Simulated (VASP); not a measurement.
# PbS (P-6m2) in VASP: a series of runs

The runs below take PbS through single point, with LDA, PBE.

All numbers are computed with VASP 6.6.1; they aren't measurements. Logs are shortened: lines on timing, memory, paths and dates and some standing lists are left out, and cuts for length are marked.

### 1 The cell of the first run

Symmetry: P-6m2, No. 187, hexagonal system. The conventional cell has a = 4.090 Å, b = 4.090 Å, c = 3.788 Å, α = 90.00°, β = 90.00°, γ = 120.00°. Within 4.1 Å of Pb (site symmetry -6m2) lie 6 S at 3.03 Å and 8 Pb at 3.79 to 4.09 Å. S (site symmetry -6m2) has 6 Pb at 3.03 Å and 8 S at 3.79 to 4.09 Å within 4.1 Å.

### 2 Single point, LDA

INCAR reads:

```
  PREC = Accurate
  ENCUT = 500
  EDIFF = 1E-6
  ISMEAR = 0
  SIGMA = 0.02
  LREAL = F
  LASPH = T
  NELM = 120
  ALGO = Normal
  ISIF = 2
  LWAVE = F
  LCHARG = T
  GGA = CA
  LELF = T
  LVHAR = T
  NBANDS = 17
  GGA_COMPAT = F
```

KPOINTS reads:

```
regular mesh
0
Gamma
  8 8 7
```

POSCAR reads:

```
PbS
1.0
    4.0896976867      0.0000000000      0.0000000000
   -2.0448488433      3.5417820905      0.0000000000
    0.0000000000      0.0000000000      3.7881670000
Pb S
1 1
Direct
    0.0000000000      0.0000000000      0.0000000000
    0.6666666667      0.3333333333      0.5000000000
```

Potentials or basis: VASP PAW LDA potentials, release 64 (Pb_d, S).

Started as:

```bash
cat potpaw_LDA.64/Pb_d/POTCAR potpaw_LDA.64/S/POTCAR > POTCAR
mpirun -np 1 vasp_std > vasp.out
```

OUTCAR:

```text
PREC = Accurate
   ENCUT = 500
   EDIFF = 1E-6
   ISMEAR = 0
   LREAL = F
   LASPH = T
   NELM = 120
   ISIF = 2
   GGA = CA

 ion  position               nearest neighbor table
   1  0.000  0.000  0.000-   2 3.03   2 3.03   2 3.03   2 3.03   2 3.03   2 3.03
   2  0.667  0.333  0.500-   1 3.03   1 3.03   1 3.03   1 3.03   1 3.03   1 3.03

  LATTYP: Found a hexagonal cell.
 ALAT       =     4.0896976867
 C/A-ratio  =     0.9262706660

  Lattice vectors:

 A1 = (   4.0896976867,   0.0000000000,   0.0000000000)
 A2 = (  -2.0448488433,   3.5417820905,   0.0000000000)
 A3 = (   0.0000000000,   0.0000000000,   3.7881670000)

Analysis of symmetry for initial positions (statically):
=====================================================================
 Subroutine PRICEL returns:
 Original cell was already a primitive cell.

 Routine SETGRP: Setting up the symmetry group for a
 hexagonal supercell.

 Subroutine GETGRP returns: Found 12 space group operations
 (whereof 12 operations were pure point group operations)
 out of a pool of 24 trial point group operations.

The static configuration has the point symmetry D_3h.

Analysis of symmetry for dynamics (positions and initial velocities):
=====================================================================
 Subroutine PRICEL returns:
 Original cell was already a primitive cell.

 Routine SETGRP: Setting up the symmetry group for a
 hexagonal supercell.

 Subroutine GETGRP returns: Found 12 space group operations
 (whereof 12 operations were pure point group operations)
 out of a pool of 24 trial point group operations.

The dynamic configuration has the point symmetry D_3h.

 Subroutine INISYM returns: Found 12 space group operations
 (whereof 12 operations are pure point group operations),
 and found     1 'primitive' translations

----------------------------------------------------------------------------------------

                                     Primitive cell

  volume of cell :      54.8709

  direct lattice vectors                    reciprocal lattice vectors
     4.089697687  0.000000000  0.000000000     0.244516851  0.141171870  0.000000000
    -2.044848843  3.541782090  0.000000000     0.000000000  0.282343740  0.000000000
     0.000000000  0.000000000  3.788167000     0.000000000  0.000000000  0.263979914

  length of vectors
     4.089697687  4.089697687  3.788167000     0.282343740  0.282343740  0.263979914

  position of ions in fractional coordinates (direct lattice)
     0.000000000  0.000000000  0.000000000
     0.666666667  0.333333333  0.500000000

  ion indices of the primitive-cell ions
   primitive index   ion index
                 1           1
                 2           2

----------------------------------------------------------------------------------------

 KPOINTS: regular mesh

Automatic generation of k-mesh.
 Grid dimensions read from file:
 generate k-points for:    8    8    7

 Generating k-lattice:

  Cartesian coordinates                     Fractional coordinates (reciprocal lattice)
     0.030564606  0.017646484  0.000000000     0.125000000  0.000000000  0.000000000
     0.000000000  0.035292967  0.000000000     0.000000000  0.125000000  0.000000000
     0.000000000  0.000000000  0.037711416     0.000000000  0.000000000  0.142857143

  Length of vectors
     0.035292967  0.035292967  0.037711416

  Shift w.r.t. Gamma in fractional coordinates (k-lattice)
     0.000000000  0.000000000  0.000000000

 Subroutine IBZKPT returns following result:
 ===========================================

 Found     40 irreducible k-points:

 Following reciprocal coordinates:
            Coordinates               Weight
  0.000000  0.000000  0.000000      1.000000
  0.125000  0.000000  0.000000      6.000000
  0.250000  0.000000  0.000000      6.000000
  0.375000  0.000000  0.000000      6.000000
  0.500000  0.000000  0.000000      3.000000
  0.125000  0.125000  0.000000      6.000000
[... 16 lines left out ...]
  0.250000  0.000000  0.285714     12.000000
  0.375000  0.000000  0.285714     12.000000
 [... further k-points ...]
   k-points           NKPTS =     40   k-points in BZ     NKDIM =     40   number of bands    NBANDS=     17
   number of dos      NEDOS =    301   number of ions     NIONS =      2
   total plane-waves  NPLWV =  25200
   dimension x,y,z NGX =    30 NGY =   30 NGZ =   28
   dimension x,y,z NGXF=    60 NGYF=   60 NGZF=   56
   ions per type =               1   1
   NGX,Y,Z   is equivalent  to a cutoff of  12.19, 12.19, 12.29 a.u.
   NGXF,Y,Z  is equivalent  to a cutoff of  24.39, 24.39, 24.58 a.u.
 SYSTEM =  unknown system
   PREC   = accura    normal or accurate (medium, high low for compatibility)
   ISTART =      0    job   : 0-new  1-cont  2-samecut
   ICHARG =      2    charge: 1-file 2-atom 10-const
   ISPIN  =      1    spin polarized calculation?
   LNONCOLLINEAR =      F non collinear calculations
   LSORBIT =      F    spin-orbit coupling
   LASPH  =      T    aspherical Exc in radial PAW
   ENCUT  =  500.0 eV  36.75 Ry    6.06 a.u.   7.46  7.46  6.91*2*pi/ulx,y,z
   NELM   =    120;   NELMIN=  2; NELMDL= -5     # of ELM steps
   EDIFF  = 0.1E-05   stopping-criterion for ELM
   LREAL  =      F    real-space projection
   EDIFFG = 0.1E-04   stopping-criterion for IOM
   NSW    =      0    number of steps for IOM
   IBRION =     -1    ionic relax: 0-MD 1-quasi-New 2-CG
   NFREE  =      0    steps in history (QN), initial steepest desc. (CG)
   ISIF   =      2    stress and relaxation
   ISYM   =      2    0-nonsym 1-usesym 2-fastsym
   POTIM  = 0.5000    time-step for ionic-motion
   TEBEG  =    0.0;   TEEND  =   0.0 temperature during run
   PSTRESS=    0.0 pullay stress
   NELECT =      20.0000    total number of electrons
   NUPDOWN=      -1.0000    fix difference up-down
   EMIN   =  10.00;   EMAX   =-10.00  energy-range for DOS
   EFERMI =   0.00;   METHOD = LEGACY
   ISMEAR =     0;   SIGMA  =   0.02  broadening in eV -4-tet -1-fermi 0-gaus
   EFERMI_NEDOS =   21; number of points for ismear=-14 and -15
   IALGO  =     38    algorithm
   IMIX   =      4    mixing-type and parameters
     AMIX     =   0.40;   BMIX     =  1.00
     AMIX_MAG =   1.60;   BMIX_MAG =  1.00
  volume/ion in A,a.u.               =      27.44       185.14
  Fermi-wavevector in a.u.,A,eV,Ry     =   1.169421  2.209885 18.606576  1.367545
  Thomas-Fermi vector in A             =   2.305894
   LORBIT       =      0    0 simple, 1 ext, 2 COOP (PROOUT), +10 PAW based schemes
   GGA     = CA    functional components
   LHFCALC =     F    Hartree Fock is set to
   AEXX    =    0.0000 exact exchange contribution
   IVDW    =     0    specifies the selected vdW correction
   LEPSILON=     F    determine dielectric tensor
   LRPA    =     F    only Hartree local field effects (RPA)
 non-spin polarized calculation
 Gauss-broadening in eV      SIGMA  =   0.02
  energy-cutoff  :      500.00
  volume of cell :       54.87
 maximum number of plane-waves:      1424
 NGX is ok and might be reduce to    30

 number of electron      19.9999998 magnetization

 Free energy of the ion-electron system (eV)
  ---------------------------------------------------
  ext. energy  EPLUGINS =         0.00000000
  ---------------------------------------------------
  free energy    TOTEN  =        -9.67898711 eV

  energy without entropy =       -9.67897054  energy(sigma->0) =       -9.67897883

 E-fermi :   4.9049     XC(G=0):  -9.7888

 val. band max:        4.8705962377   @ k =   0.3750   0.2500   0.0000
 cond. band min:       4.9426391120   @ k =   0.3750   0.2500   0.4286
 fundamental gap:      0.0720428744
 Fermi energy:         4.9049074065

 k-point     1 :       0.0000    0.0000    0.0000
  band No.  band energies     occupation
      1     -11.8866      2.00000
      2     -11.8656      2.00000
      3     -11.8656      2.00000
      4     -11.7664      2.00000
      5     -11.7664      2.00000
      6      -8.1668      2.00000
[... 9 lines left out ...]
     16      15.9086      0.00000
     17      15.9101      0.00000

 k-point     2 :       0.1250    0.0000    0.0000
  band No.  band energies     occupation
      1     -11.8828      2.00000
      2     -11.8687      2.00000
      3     -11.8561      2.00000
      4     -11.7712      2.00000
      5     -11.7674      2.00000
      6      -8.0428      2.00000
[... 9 lines left out ...]
     16      15.0547      0.00000
     17      15.6457      0.00000

 k-point     3 :       0.2500    0.0000    0.0000
  band No.  band energies     occupation
      1     -11.8865      2.00000
      2     -11.8637      2.00000
      3     -11.8332      2.00000
      4     -11.7829      2.00000
      5     -11.7700      2.00000
      6      -7.7012      2.00000
[... 9 lines left out ...]
     16      15.4345      0.00000
     17      15.8385      0.00000

 k-point     4 :       0.3750    0.0000    0.0000
  band No.  band energies     occupation
      1     -11.8975      2.00000
      2     -11.8516      2.00000
      3     -11.8100      2.00000
      4     -11.7946      2.00000
      5     -11.7725      2.00000
      6      -7.2661      2.00000
[... 9 lines left out ...]
     16      15.8337      0.00000
     17      15.9935      0.00000
[... 343 lines left out ...]
      1     -11.8633      2.00000
      2     -11.8513      2.00000
      3     -11.8077      2.00000
      4     -11.8037      2.00000
      5     -11.7964      2.00000
      6      -7.4777      2.00000
[... 9 lines left out ...]
     16      13.7390      0.00000
     17      14.4669      0.00000

 k-point    23 :       0.2500    0.0000    0.2857
  band No.  band energies     occupation
      1     -11.8728      2.00000
      2     -11.8293      2.00000
      3     -11.8282      2.00000
      4     -11.7999      2.00000
      5     -11.7915      2.00000
      6      -7.1813      2.00000
[... 9 lines left out ...]
     16      13.9708      0.00000
     17      15.6589      0.00000

 k-point    24 :       0.3750    0.0000    0.2857
  band No.  band energies     occupation
      1     -11.8851      2.00000
      2     -11.8481      2.00000
      3     -11.8082      2.00000
      4     -11.8025      2.00000
      5     -11.7763      2.00000
      6      -6.8307      2.00000
[... 9 lines left out ...]
     16      15.3024      0.00000
     17      16.9015      0.00000

 [... further k-points ...]

------------------------ aborting loop because EDIFF is reached ----------------------------------------

  FORCE on cell =-STRESS in cart. coord.  units (eV):
  Direction    XX          YY          ZZ          XY          YZ          ZX
  --------------------------------------------------------------------------------------
  -------------------------------------------------------------------------------------
  Total       -1.3721304     -1.3721304     -1.6042482     -0.0000000      0.0000000      0.0000000
  in kB      -40.0648754    -40.0648754    -46.8424918     -0.0000000      0.0000000      0.0000000
  external PRESSURE =     -42.3240809 kB  Pullay stress =       0.0000000 kB

 VOLUME and BASIS-vectors are now :
 -----------------------------------------------------------------------------
  energy-cutoff  :      500.00
  volume of cell :       54.87
      direct lattice vectors                 reciprocal lattice vectors
     4.089697687  0.000000000  0.000000000     0.244516851  0.141171870  0.000000000
    -2.044848843  3.541782090  0.000000000     0.000000000  0.282343740  0.000000000
     0.000000000  0.000000000  3.788167000     0.000000000  0.000000000  0.263979914

 POSITION                                       TOTAL-FORCE (eV/Angst)
 -----------------------------------------------------------------------------------
      0.00000      0.00000      0.00000        -0.000000     -0.000000      0.000000
      2.04485      1.18059      1.89408         0.000000      0.000000      0.000000
 -----------------------------------------------------------------------------------
    total drift:                               -0.000000      0.000000      0.000000

  FREE ENERGIE OF THE ION-ELECTRON SYSTEM (eV)
  ---------------------------------------------------
  free  energy   TOTEN  =        -9.6789871099 eV

  energy  without entropy=       -9.6789705434  energy(sigma->0) =       -9.67897883
```

Run time: 27 s. Hardware: 1 thread of Intel Xeon Platinum 8259CL at 2.50GHz (Skylake/Cascade Lake), shared host; peak memory 0.16 GiB.

What came out:

- Free energy: -9.6790 eV
- Pressure: -4.2 GPa
- Band gap on the k mesh: 0.07 eV (least direct gap 1.56 eV)

Stress tensor (GPa, compression positive):
```
-4.01  0.00  0.00
 0.00 -4.01  0.00
 0.00  0.00 -4.68
```

Caveat: the cell stands under tension; spin-orbit coupling is left out, which moves the levels of the heavy elements.

### 3 Single point, PBE

INCAR reads:

```
  PREC = Accurate
  ENCUT = 500
  EDIFF = 1E-6
  ISMEAR = 0
  SIGMA = 0.025
  LREAL = F
  LASPH = T
  NELM = 120
  ALGO = Normal
  ISIF = 2
  LWAVE = F
  LCHARG = F
  GGA = PE
  NBANDS = 17
  GGA_COMPAT = F
```

KPOINTS reads:

```
Automatic mesh
0
Gamma
  8 8 7
```

POSCAR is that of step 2.

Potentials or basis: VASP PAW PBE potentials, release 64 (Pb_d, S).

Started as:

```bash
cat potpaw_PBE.64/Pb_d/POTCAR potpaw_PBE.64/S/POTCAR > POTCAR
mpirun -np 1 vasp_std > vasp.out
```

It took 22 s on 1 thread of AMD EPYC 7R13 (Zen 3), shared host; peak memory 0.15 GiB.

It converged, with:

| Item | Value |
| --- | --- |
| Free energy | -8.5228 eV |
| Pressure | 0.0 GPa |
| Band gap on the k mesh | 0.21 eV (least direct gap 1.65 eV) |

Levels at points of the mesh, in eV from the valence-band top:
| k point | band 6 | band 7 | band 8 | band 9 | band 10 | band 11 | band 12 | band 13 | band 14 | band 15 |
| --- | --- | --- | --- | --- | --- | --- | --- | --- | --- | --- |
| (0.00, 0.00, 0.00) | -13.06 | -6.37 | -2.06 | -1.58 | -1.58 | 3.55 | 3.55 | 5.36 | 6.59 | 7.16 |
| (0.50, 0.00, 0.00) | -11.97 | -8.37 | -2.59 | -1.70 | -1.08 | 2.01 | 4.03 | 5.35 | 5.50 | 11.08 |

Caveat: spin-orbit coupling is left out, which moves the levels of the heavy elements.

### 4 Single point, PBE

INCAR reads:

```
SYSTEM = PbS
ALGO     = Normal         ! electronic algorithm
EDIFF    = 1E-6           ! SCF threshold, eV
ENCUT    = 500            ! plane-wave cutoff, eV
GGA      = PE             ! functional
GGA_COMPAT= .FALSE.      
ISIF     = 2              ! what is computed and relaxed
ISMEAR   = 0              ! smearing method
LASPH    = .TRUE.         ! aspherical terms in the spheres
LCHARG   = .TRUE.         ! write CHGCAR
LELF     = .TRUE.         ! ELF
LREAL    = .FALSE.        ! projectors in reciprocal space
LVHAR    = .TRUE.       
LWAVE    = .FALSE.        ! write WAVECAR
NBANDS   = 17             ! bands
NELM     = 120            ! most SCF steps
PREC     = Accurate       ! precision mode
SIGMA    = 0.026000000000000002 ! smearing width, eV
```

KPOINTS reads:

```
k-points
0
G
  8 8 7
  0 0 0
```

POSCAR is that of step 3.

Started as:

```bash
cat potpaw_PBE.64/Pb_d/POTCAR potpaw_PBE.64/S/POTCAR > POTCAR
mpirun -np 1 vasp_std > vasp.out
```

It took 23 s on 1 thread of AMD EPYC 7R13 (Zen 3), shared host; peak memory 0.15 GiB.

The run converged. Its results:

* Free energy: -8.5228 eV
* Pressure: 0.0 GPa
* Band gap on the k mesh: 0.21 eV (least direct gap 1.65 eV)

Levels at points of the mesh, in eV from the valence-band top:
| k point | band 7 | band 8 | band 9 | band 10 | band 11 | band 12 | band 13 | band 14 |
| --- | --- | --- | --- | --- | --- | --- | --- | --- |
| (0.00, 0.00, 0.00) | -6.37 | -2.06 | -1.58 | -1.58 | 3.55 | 3.55 | 5.36 | 6.59 |
| (0.50, 0.00, 0.00) | -8.37 | -2.59 | -1.70 | -1.08 | 2.01 | 4.03 | 5.35 | 5.50 |

Caveat: spin-orbit coupling is left out, which moves the levels of the heavy elements.

### 5 Overview

| level | potentials or basis | smearing | gap on the mesh (eV) | pressure (GPa) |
| --- | --- | --- | --- | --- |
| LDA | VASP PAW LDA potentials, release 64 (Pb_d, S) | gaussian 0.02 eV | 0.07 | -4.2 |
| PBE | VASP PAW PBE potentials, release 64 (Pb_d, S) | gaussian 0.025 eV | 0.21 | 0.0 |
| PBE | VASP PAW PBE potentials, release 64 (Pb_d, S) | gaussian 0.026 eV | 0.21 | 0.0 |

Alike in all rows: task single point; no spin polarisation; cell as given; k mesh 8 × 8 × 7; cutoff (eV) 500.

Caveats: spin-orbit coupling is left out, which moves the levels of the heavy elements; the cell stands under tension (at least some runs).

Total energies depend on the potentials used, so only differences within one code and one set of settings carry meaning.
